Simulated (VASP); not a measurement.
# Al6NiPt5 (P4/mmm) in VASP: further runs

The runs below take Al6NiPt5 through single point, with PBE.

Everything below comes from runs of VASP 6.6.1. Logs are shortened: lines on timing, memory, paths and dates and some standing lists are left out, and cuts for length are marked.

## 1. The cell of the first run

Symmetry: P4/mmm, No. 123, tetragonal system. The conventional cell has a = 4.187 Å, b = 4.187 Å, c = 9.903 Å, α = 90.00°, β = 90.00°, γ = 90.00°. Al (site symmetry mmm) has 8 Pt at 2.58 to 2.84 Å and 6 Al at 2.96 to 3.40 Å within 3.5 Å. Al (site symmetry 2mm) has 6 Pt at 2.56 to 2.82 Å and 2 Ni at 2.61 Å and 6 Al at 2.96 to 3.40 Å within 3.5 Å. Within 3.4 Å of Ni (site symmetry 4/mmm) lie 8 Al at 2.61 Å and 6 Pt at 2.96 to 3.03 Å. Within 3.5 Å of Pt (site symmetry 4mm) lie 8 Al at 2.58 to 2.82 Å and 6 Pt at 2.99 to 3.44 Å. Within 3.5 Å of Pt (site symmetry 4/mmm) lie 8 Al at 2.61 Å and 4 Ni at 2.96 Å and 2 Pt at 3.44 Å. Within 3.4 Å of Pt (site symmetry 4mm) lie 8 Al at 2.56 to 2.84 Å and 4 Pt at 2.99 Å and 1 Ni at 3.03 Å.

## 2. Single point, PBE

The input, INCAR:

```
SYSTEM = Al6NiPt5
PREC = Accurate
ENCUT = 520
EDIFF = 1E-6
ISMEAR = 0
SIGMA = 0.1
LREAL = .FALSE.
LASPH = .TRUE.
NELM = 100
ALGO = Fast
ISIF = 2
LWAVE = .FALSE.
LCHARG = .FALSE.
GGA = PE
NBANDS = 51
```

The input, KPOINTS:

```
regular mesh
0
G
  8 8 4
  0 0 0
```

The input, POSCAR:

```
Al6NiPt5
1.0
    4.1865214630      0.0000000000      0.0000000000
    0.0000000000      4.1865214630      0.0000000000
    0.0000000000      0.0000000000      9.9033632570
Al Ni Pt
6 1 5
Direct
    0.5000000000      0.0000000000      0.0000000000
    0.5000000000      0.0000000000      0.3433735695
    0.5000000000      0.0000000000      0.6566264305
    0.0000000000      0.5000000000      0.0000000000
    0.0000000000      0.5000000000      0.3433735695
    0.0000000000      0.5000000000      0.6566264305
    0.0000000000      0.0000000000      0.5000000000
    0.5000000000      0.5000000000      0.1526464923
    0.5000000000      0.5000000000      0.5000000000
    0.5000000000      0.5000000000      0.8473535077
    0.0000000000      0.0000000000      0.1939050951
    0.0000000000      0.0000000000      0.8060949049
```

Potentials or basis: VASP PAW PBE potentials, release 64 (Al, Ni, Pt).

Run with:

```
$ cat potpaw_PBE.64/Al/POTCAR potpaw_PBE.64/Ni/POTCAR potpaw_PBE.64/Pt/POTCAR > POTCAR
$ mpirun -np 1 vasp_std > vasp.out
```

OUTCAR:

```text
SYSTEM = Al6NiPt5
   PREC = Accurate
   ENCUT = 520
   EDIFF = 1E-6
   ISMEAR = 0
   LREAL = .FALSE.
   LASPH = .TRUE.
   NELM = 100
   ISIF = 2
   GGA = PE

 ion  position               nearest neighbor table
   1  0.500  0.000  0.000-   8 2.58  10 2.58   8 2.58  10 2.58  11 2.84  12 2.84  11 2.84  12 2.84
                             4 2.96   4 2.96   4 2.96   4 2.96
   2  0.500  0.000  0.343-  11 2.56  11 2.56   7 2.61   9 2.61   7 2.61   9 2.61   8 2.82   8 2.82
                             5 2.96   5 2.96   5 2.96   5 2.96   3 3.10
   3  0.500  0.000  0.657-  12 2.56  12 2.56   7 2.61   9 2.61   7 2.61   9 2.61  10 2.82  10 2.82
                             6 2.96   6 2.96   6 2.96   6 2.96   2 3.10
   4  0.000  0.500  0.000-   8 2.58  10 2.58   8 2.58  10 2.58  11 2.84  12 2.84  11 2.84  12 2.84
                             1 2.96   1 2.96   1 2.96   1 2.96
   5  0.000  0.500  0.343-  11 2.56  11 2.56   7 2.61   7 2.61   9 2.61   9 2.61   8 2.82   8 2.82
                             2 2.96   2 2.96   2 2.96   2 2.96   6 3.10
   6  0.000  0.500  0.657-  12 2.56  12 2.56   7 2.61   7 2.61   9 2.61   9 2.61  10 2.82  10 2.82
                             3 2.96   3 2.96   3 2.96   3 2.96   5 3.10
   7  0.000  0.000  0.500-   2 2.61   3 2.61   5 2.61   6 2.61   5 2.61   6 2.61   2 2.61   3 2.61
                             9 2.96   9 2.96   9 2.96   9 2.96  12 3.03  11 3.03
   8  0.500  0.500  0.153-   1 2.58   4 2.58   1 2.58   4 2.58   2 2.82   2 2.82   5 2.82   5 2.82
                            11 2.99  11 2.99  11 2.99  11 2.99  10 3.02   9 3.44
   9  0.500  0.500  0.500-   2 2.61   3 2.61   5 2.61   6 2.61   2 2.61   3 2.61   5 2.61   6 2.61
                             7 2.96   7 2.96   7 2.96   7 2.96  10 3.44   8 3.44
  10  0.500  0.500  0.847-   1 2.58   4 2.58   1 2.58   4 2.58   3 2.82   3 2.82   6 2.82   6 2.82
                            12 2.99  12 2.99  12 2.99  12 2.99   8 3.02   9 3.44
  11  0.000  0.000  0.194-   2 2.56   5 2.56   5 2.56   2 2.56   4 2.84   4 2.84   1 2.84   1 2.84
                             8 2.99   8 2.99   8 2.99   8 2.99   7 3.03
  12  0.000  0.000  0.806-   3 2.56   6 2.56   6 2.56   3 2.56   4 2.84   4 2.84   1 2.84   1 2.84
                            10 2.99  10 2.99  10 2.99  10 2.99   7 3.03

  LATTYP: Found a simple tetragonal cell.
 ALAT       =     4.1865214630
 C/A-ratio  =     2.3655350497

  Lattice vectors:

 A1 = (   4.1865214630,   0.0000000000,   0.0000000000)
 A2 = (   0.0000000000,   4.1865214630,   0.0000000000)
 A3 = (   0.0000000000,   0.0000000000,   9.9033632570)

Analysis of symmetry for initial positions (statically):
=====================================================================
 Subroutine PRICEL returns:
 Original cell was already a primitive cell.

 Routine SETGRP: Setting up the symmetry group for a
 simple tetragonal supercell.

 Subroutine GETGRP returns: Found 16 space group operations
 (whereof 16 operations were pure point group operations)
 out of a pool of 16 trial point group operations.

The static configuration has the point symmetry D_4h.

Analysis of symmetry for dynamics (positions and initial velocities):
=====================================================================
 Subroutine PRICEL returns:
 Original cell was already a primitive cell.

 Routine SETGRP: Setting up the symmetry group for a
 simple tetragonal supercell.

 Subroutine GETGRP returns: Found 16 space group operations
 (whereof 16 operations were pure point group operations)
 out of a pool of 16 trial point group operations.

The dynamic configuration has the point symmetry D_4h.

 Subroutine INISYM returns: Found 16 space group operations
 (whereof 16 operations are pure point group operations),
 and found     1 'primitive' translations

----------------------------------------------------------------------------------------

                                     Primitive cell

  volume of cell :     173.5759

  direct lattice vectors                    reciprocal lattice vectors
     4.186521463  0.000000000  0.000000000     0.238861787  0.000000000  0.000000000
     0.000000000  4.186521463  0.000000000     0.000000000  0.238861787  0.000000000
     0.000000000  0.000000000  9.903363257     0.000000000  0.000000000  0.100975797

  length of vectors
     4.186521463  4.186521463  9.903363257     0.238861787  0.238861787  0.100975797

  position of ions in fractional coordinates (direct lattice)
     0.500000000  0.000000000  0.000000000
     0.500000000  0.000000000  0.343373570
     0.500000000  0.000000000  0.656626430
     0.000000000  0.500000000  0.000000000
[... 35 lines left out ...]
     0.029857723  0.000000000  0.000000000     0.125000000  0.000000000  0.000000000
     0.000000000  0.029857723  0.000000000     0.000000000  0.125000000  0.000000000
     0.000000000  0.000000000  0.025243949     0.000000000  0.000000000  0.250000000

  Length of vectors
     0.029857723  0.029857723  0.025243949

  Shift w.r.t. Gamma in fractional coordinates (k-lattice)
     0.000000000  0.000000000  0.000000000

 Subroutine IBZKPT returns following result:
 ===========================================

 Found     45 irreducible k-points:

 Following reciprocal coordinates:
            Coordinates               Weight
  0.000000  0.000000  0.000000      1.000000
  0.125000  0.000000  0.000000      4.000000
  0.250000  0.000000  0.000000      4.000000
  0.375000  0.000000  0.000000      4.000000
  0.500000  0.000000  0.000000      2.000000
  0.125000  0.125000  0.000000      4.000000
[... 16 lines left out ...]
  0.375000  0.125000  0.250000     16.000000
  0.500000  0.125000  0.250000      8.000000
 [... further k-points ...]
   k-points           NKPTS =     45   k-points in BZ     NKDIM =     45   number of bands    NBANDS=     51
   number of dos      NEDOS =    301   number of ions     NIONS =     12
   total plane-waves  NPLWV =  81920
   dimension x,y,z NGX =    32 NGY =   32 NGZ =   80
   dimension x,y,z NGXF=    64 NGYF=   64 NGZF=  160
   ions per type =               6   1   5
   NGX,Y,Z   is equivalent  to a cutoff of  12.71, 12.71, 13.43 a.u.
   NGXF,Y,Z  is equivalent  to a cutoff of  25.41, 25.41, 26.86 a.u.
 SYSTEM =  Al6NiPt5
   PREC   = accura    normal or accurate (medium, high low for compatibility)
   ISTART =      0    job   : 0-new  1-cont  2-samecut
   ICHARG =      2    charge: 1-file 2-atom 10-const
   ISPIN  =      1    spin polarized calculation?
   LNONCOLLINEAR =      F non collinear calculations
   LSORBIT =      F    spin-orbit coupling
   LASPH  =      T    aspherical Exc in radial PAW
   ENCUT  =  520.0 eV  38.22 Ry    6.18 a.u.   7.78  7.78 18.41*2*pi/ulx,y,z
   NELM   =    100;   NELMIN=  2; NELMDL= -5     # of ELM steps
   EDIFF  = 0.1E-05   stopping-criterion for ELM
   LREAL  =      F    real-space projection
[... 7 lines left out ...]
   TEBEG  =    0.0;   TEEND  =   0.0 temperature during run
   PSTRESS=    0.0 pullay stress
   NELECT =      78.0000    total number of electrons
   NUPDOWN=      -1.0000    fix difference up-down
   EMIN   =  10.00;   EMAX   =-10.00  energy-range for DOS
   EFERMI =   0.00;   METHOD = LEGACY
   ISMEAR =     0;   SIGMA  =   0.10  broadening in eV -4-tet -1-fermi 0-gaus
   EFERMI_NEDOS =   21; number of points for ismear=-14 and -15
   IALGO  =     68    algorithm
   IMIX   =      4    mixing-type and parameters
     AMIX     =   0.40;   BMIX     =  1.00
     AMIX_MAG =   1.60;   BMIX_MAG =  1.00
  volume/ion in A,a.u.               =      14.46        97.61
  Fermi-wavevector in a.u.,A,eV,Ry     =   1.253939  2.369602 21.393314  1.572364
  Thomas-Fermi vector in A             =   2.387768
   LORBIT       =      0    0 simple, 1 ext, 2 COOP (PROOUT), +10 PAW based schemes
   GGA     = PE    functional components
   LHFCALC =     F    Hartree Fock is set to
   AEXX    =    0.0000 exact exchange contribution
   IVDW    =     0    specifies the selected vdW correction
   LEPSILON=     F    determine dielectric tensor
   LRPA    =     F    only Hartree local field effects (RPA)
 non-spin polarized calculation
 RMM-DIIS sequential band-by-band and
 Gauss-broadening in eV      SIGMA  =   0.10
  energy-cutoff  :      520.00
  volume of cell :      173.58
 maximum number of plane-waves:      4698
 NGX is ok and might be reduce to    32

 number of electron      77.9999997 magnetization

 Free energy of the ion-electron system (eV)
  ---------------------------------------------------
  ext. energy  EPLUGINS =         0.00000000
  ---------------------------------------------------
  free energy    TOTEN  =       -69.13710867 eV

  energy without entropy =      -69.11736772  energy(sigma->0) =      -69.12723820

 E-fermi :  10.5056     XC(G=0): -12.0217

 val. band max:       10.4700338898   @ k =   0.5000   0.2500   0.5000
 cond. band min:      10.5105437242   @ k =   0.2500   0.0000   0.2500
 fundamental gap:      0.0405098344
 Fermi energy:        10.5055809303

 k-point     1 :       0.0000    0.0000    0.0000
  band No.  band energies     occupation
      1      -0.9033      2.00000
      2       0.7372      2.00000
      3       0.8140      2.00000
      4       3.3424      2.00000
      5       3.8312      2.00000
      6       4.3627      2.00000
[... 1285 lines left out ...]
     50      15.4949      0.00000
     51      15.6551      0.00000

 [... further k-points ...]

------------------------ aborting loop because EDIFF is reached ----------------------------------------

  FORCE on cell =-STRESS in cart. coord.  units (eV):
  Direction    XX          YY          ZZ          XY          YZ          ZX
  --------------------------------------------------------------------------------------
  -------------------------------------------------------------------------------------
  Total       -0.0909792     -0.0909792     -0.1125427      0.0000000      0.0000000     -0.0000000
  in kB       -0.8397755     -0.8397755     -1.0388154      0.0000000      0.0000000     -0.0000000
  external PRESSURE =      -0.9061222 kB  Pullay stress =       0.0000000 kB

 VOLUME and BASIS-vectors are now :
 -----------------------------------------------------------------------------
  energy-cutoff  :      520.00
  volume of cell :      173.58
      direct lattice vectors                 reciprocal lattice vectors
     4.186521463  0.000000000  0.000000000     0.238861787  0.000000000  0.000000000
     0.000000000  4.186521463  0.000000000     0.000000000  0.238861787  0.000000000
     0.000000000  0.000000000  9.903363257     0.000000000  0.000000000  0.100975797

 POSITION                                       TOTAL-FORCE (eV/Angst)
 -----------------------------------------------------------------------------------
      2.09326      0.00000      0.00000         0.000000     -0.000000     -0.000000
      2.09326      0.00000      3.40055         0.000000     -0.000000     -0.005924
      2.09326      0.00000      6.50281        -0.000000     -0.000000      0.005924
      0.00000      2.09326      0.00000         0.000000     -0.000000     -0.000000
      0.00000      2.09326      3.40055         0.000000      0.000000     -0.005924
      0.00000      2.09326      6.50281         0.000000      0.000000      0.005924
      0.00000      0.00000      4.95168         0.000000     -0.000000     -0.000000
      2.09326      2.09326      1.51171         0.000000     -0.000000      0.002055
      2.09326      2.09326      4.95168         0.000000     -0.000000     -0.000000
      2.09326      2.09326      8.39165         0.000000     -0.000000     -0.002055
      0.00000      0.00000      1.92031         0.000000      0.000000     -0.002146
      0.00000      0.00000      7.98305         0.000000      0.000000      0.002146
 -----------------------------------------------------------------------------------
    total drift:                                0.000000     -0.000000      0.000000

  FREE ENERGIE OF THE ION-ELECTRON SYSTEM (eV)
  ---------------------------------------------------
  free  energy   TOTEN  =       -69.1371086730 eV

  energy  without entropy=      -69.1173677179  energy(sigma->0) =      -69.12723820
```

Wall time 8.1 min (1 thread of Intel Xeon Platinum 8488C (Sapphire Rapids), shared host); peak memory 0.49 GiB.

Results:

| Property | Result |
| --- | --- |
| Free energy | -69.1371 eV |
| Pressure | -0.1 GPa |
| Largest force | 0.006 eV/Å |
| Band gap on the k mesh | zero (bands 39 and 40 overlap by 2.31 eV) |

Forces in eV/Å, atoms in the order of the input:
```
Al   0.000  0.000  0.000
Al   0.000  0.000 -0.006
Al   0.000  0.000  0.006
Al   0.000  0.000  0.000
Al   0.000  0.000 -0.006
Al   0.000  0.000  0.006
Ni   0.000  0.000  0.000
Pt   0.000  0.000  0.002
Pt   0.000  0.000  0.000
Pt   0.000  0.000 -0.002
Pt   0.000  0.000 -0.002
Pt   0.000  0.000  0.002
```

Caveat: spin-orbit coupling is left out, which moves the levels of the heavy elements.

## 3. Single point, PBE, collinear spin, ferromagnetic start

This run uses another cell than the first one, of 14.38 Å³/atom.

The input, INCAR:

```
ALGO = Normal
EDIFF = 1E-7
ENCUT = 520
GGA = PE
ISIF = 2
ISMEAR = 0
ISPIN = 2
LASPH = True
LCHARG = False
LMAXMIX = 4
LORBIT = 11
LREAL = False
LWAVE = False
MAGMOM = 0 0 0 0 0 0 2 0 0 0 0 0
NBANDS = 55
NELM = 150
PREC = Accurate
SIGMA = 0.1
```

The input, KPOINTS:

```
k-points
0
Gamma
  4 4 2
```

The input, POSCAR:

```
Al6NiPt5
1.0
    4.4199940433      0.0000000000      0.0000000000
    0.0000000000      4.4199940433      0.0000000000
    0.0000000000      0.0000000000      8.8322184271
Al Ni Pt
6 1 5
Direct
    0.5000000000      0.0000000000      0.0000000000
    0.5000000000      0.0000000000      0.3401039445
    0.5000000000      0.0000000000      0.6598960555
    0.0000000000      0.5000000000      0.0000000000
    0.0000000000      0.5000000000      0.3401039445
    0.0000000000      0.5000000000      0.6598960555
    0.0000000000      0.0000000000      0.5000000000
    0.5000000000      0.5000000000      0.1619047606
    0.5000000000      0.5000000000      0.5000000000
    0.5000000000      0.5000000000      0.8380952394
    0.0000000000      0.0000000000      0.1779194195
    0.0000000000      0.0000000000      0.8220805805
```

Potentials or basis: VASP PAW PBE potentials, release 64 (Al, Ni, Pt).

Run with:

```
$ cat potpaw_PBE.64/Al/POTCAR potpaw_PBE.64/Ni/POTCAR potpaw_PBE.64/Pt/POTCAR > POTCAR
$ mpirun -np 1 vasp_std > vasp.out
```

It took 5.3 min on 1 thread of Intel Xeon Platinum 8488C (Sapphire Rapids), shared host; peak memory 0.45 GiB.

Results (log left out):

```
Free energy                                           : -68.9822 eV
Pressure                                              : -0.2 GPa
Largest force                                         : 0.023 eV/Å
Band gap on the k mesh                                : zero (filled and empty bands overlap)
Net moment                                            : 0.00 μB per cell
Valence electrons inside the program's atomic spheres : Al 0.72, 0.73 (each value once); Ni 9.29; Pt 9.50, 9.58, 9.49 (each value once)
```

Forces on the atoms (eV/Å):
```
Al   0.000  0.000  0.000
Al   0.000  0.000 -0.009
Al   0.000  0.000  0.009
Al   0.000  0.000  0.000
Al   0.000  0.000 -0.009
Al   0.000  0.000  0.009
Ni   0.000  0.000  0.000
Pt   0.000  0.000  0.011
Pt   0.000  0.000  0.000
Pt   0.000  0.000 -0.011
Pt   0.000  0.000  0.023
Pt   0.000  0.000 -0.023
```

Levels at points of the mesh, in eV from the Fermi level:
Spin up:
```csv
k point,band 36,band 37,band 38,band 39,band 40,band 41
"(0.00, 0.00, 0.00)",-0.20,0.07,0.55,0.55,0.57,0.57
"(0.50, 0.00, 0.00)",-1.87,0.66,0.99,1.01,1.57,1.59
"(0.50, 0.50, 0.00)",-1.65,-1.31,-1.26,-1.12,-1.04,-0.96
"(0.00, 0.00, 0.50)",-1.14,-1.14,-0.38,0.54,0.67,0.96
"(0.50, 0.00, 0.50)",-1.47,-0.38,-0.24,1.30,1.71,1.78
"(0.50, 0.50, 0.50)",-1.75,-1.33,-1.30,-1.16,-1.07,-1.02
```
Spin down:
```csv
k point,band 35,band 36,band 37,band 38,band 39,band 40,band 41,band 42
"(0.00, 0.00, 0.00)",-1.14,-0.20,0.07,0.55,0.55,0.57,0.57,0.83
"(0.50, 0.00, 0.00)",-1.87,-1.87,0.66,0.99,1.01,1.57,1.59,1.86
"(0.50, 0.50, 0.00)",-1.65,-1.65,-1.31,-1.26,-1.12,-1.04,-0.96,-0.94
"(0.00, 0.00, 0.50)",-1.18,-1.14,-1.14,-0.38,0.54,0.67,0.96,1.82
"(0.50, 0.00, 0.50)",-1.67,-1.47,-0.38,-0.24,1.30,1.71,1.78,1.82
"(0.50, 0.50, 0.50)",-1.75,-1.75,-1.33,-1.30,-1.16,-1.07,-1.02,-0.97
```

Caveat: the moments typed at the start vanished in this run; spin-orbit coupling is left out, which moves the levels of the heavy elements.

The gap in the log of VASP goes by the Fermi energy; the results here count the filled bands.